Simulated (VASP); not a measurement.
Input of a VASP 6.6.1 run:

INCAR

```
SYSTEM = MgS
PREC     = Accurate       ! precision mode
ENCUT    = 520            ! plane-wave cutoff, eV
EDIFF    = 1E-8           ! SCF threshold, eV
ISMEAR   = 0              ! smearing method
SIGMA    = 0.01           ! smearing width, eV
LREAL    = .False.        ! projectors in reciprocal space
LASPH    = .True.         ! aspherical terms in the spheres
NELM     = 120            ! most SCF steps
ALGO     = Normal         ! electronic algorithm
ISIF     = 2              ! what is computed and relaxed
LWAVE    = .False.        ! write WAVECAR
LCHARG   = .False.        ! write CHGCAR
GGA      = PE             ! functional
LEPSILON = .True.         ! dielectric tensor by DFPT
GGA_COMPAT= .False.
```

KPOINTS

```
Automatic mesh
0
Gamma
  6 6 6
  0 0 0
```

The input POSCAR:

```
MgS
1.0
    0.0000000000      2.6016500000      2.6016500000
    2.6016500000      0.0000000000      2.6016500000
    2.6016500000      2.6016500000      0.0000000000
Mg S
1 1
Direct
    0.0000000000      0.0000000000      0.0000000000
    0.5000000000      0.5000000000      0.5000000000
```

Potentials or basis: VASP PAW PBE potentials, release 64 (Mg, S).

Launch:

```console
$ cat potpaw_PBE.64/Mg/POTCAR potpaw_PBE.64/S/POTCAR > POTCAR
$ mpirun -np 1 vasp_std > vasp.out
```

Predict the electronic dielectric tensor (diagonal).

5.58.

What does it give for the Born charges (mean of the diagonal)?

Mg +2.36; S -2.36 e.

Predict the band gap on the k mesh.

2.77 eV (least direct gap 3.71 eV).

Born effective charge tensors (e):
atom 1, Mg
```
2.36 0.00 0.00
0.00 2.36 0.00
0.00 0.00 2.36
```
atom 2, S
```
-2.36  0.00  0.00
 0.00 -2.36  0.00
 0.00  0.00 -2.36
```

A k mesh can miss the band edges.

Timing: the VASP run behind this (2 atoms in its input) took 73 s on one MPI rank of Intel Xeon 8481C. The host was shared with other jobs.
